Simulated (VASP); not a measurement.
# ZnAu: relaxation of cell and atoms with PBE

Crystal: ZnAu.

```
Au Zn
1.0
     3.17797    0.00000    0.00000
     0.00000    3.17797    0.00000
     0.00000    0.00000    3.17797
Au Zn
1 1
Cartesian
  0.0000 0.0000 0.0000
  1.5890 1.5890 1.5890
```

```json
{
 "Program": "VASP 6.6.1",
 "Task": "relaxation of cell and atoms",
 "Functional": "PBE",
 "Potentials or basis": "VASP PAW PBE potentials, release 64 (Au, Zn)",
 "Cutoff": "600 eV",
 "k mesh": "10 × 10 × 10",
 "Occupations": "fermi-dirac, width 0.1 eV",
 "Spin": "no spin polarisation",
 "Dipole correction": "no",
 "Further INCAR settings": "ALGO = Normal; EDIFF = 1e-06; IBRION = 2; EDIFFG = -0.01; NSW = 80; ISIF = 3"
}
```

The relaxed volume is 16.19 Å³/atom, the relaxed cell is a = 3.187 Å, b = 3.187 Å, c = 3.187 Å, α = 90.00°, β = 90.00°, γ = 90.00° and the space group after relaxing (to 0.1 Å) is Pm-3m (No. 221). The energy gained by relaxing is 0.4 meV/atom. The ionic steps are 3. The pressure after relaxing is -0.1 GPa. The band gap on the k mesh is zero (an odd number of electrons rules out a gap without spin polarisation).

Step by step:
```
step  energy change (eV)  largest force (eV/Å)  pressure (GPa)  volume (Å³)
   1              0.0000                0.0000            0.94        32.10
   2             -0.0005                0.0000           -0.67        32.54
   3             -0.0009                0.0000           -0.06        32.38
```

Final structure:
```
Au Zn
1.0
     3.18717    0.00000    0.00000
     0.00000    3.18717    0.00000
     0.00000    0.00000    3.18717
Au Zn
1 1
Cartesian
  0.0000 0.0000 0.0000
  1.5936 1.5936 1.5936
```

Levels at points of the mesh, in eV from the Fermi level:
```
           k point  band 7  band 8  band 9  band 10  band 11  band 12  band 13  band 14  band 15
(0.00, 0.00, 0.00)   -5.28   -5.28   -3.68    -3.68    -3.68     4.95     4.95     4.95     8.39
(0.50, 0.00, 0.00)   -5.57   -5.31   -4.76    -4.76    -3.81    -2.37    10.36    10.89    10.89
(0.50, 0.50, 0.00)   -4.93   -4.01   -4.01    -3.12    -1.81    -1.81     0.72     2.28    10.21
(0.50, 0.50, 0.50)   -6.18   -6.18   -3.07    -3.07     1.31     3.37     3.73     3.73     3.73
```

Run time: 40 s on 1 thread of Intel Xeon 8481C, with other jobs on the host, peak memory 0.2 GiB.

Caveat: spin-orbit coupling is left out, which moves the levels of the heavy elements. Zero-point motion and thermal expansion aren't in these numbers.
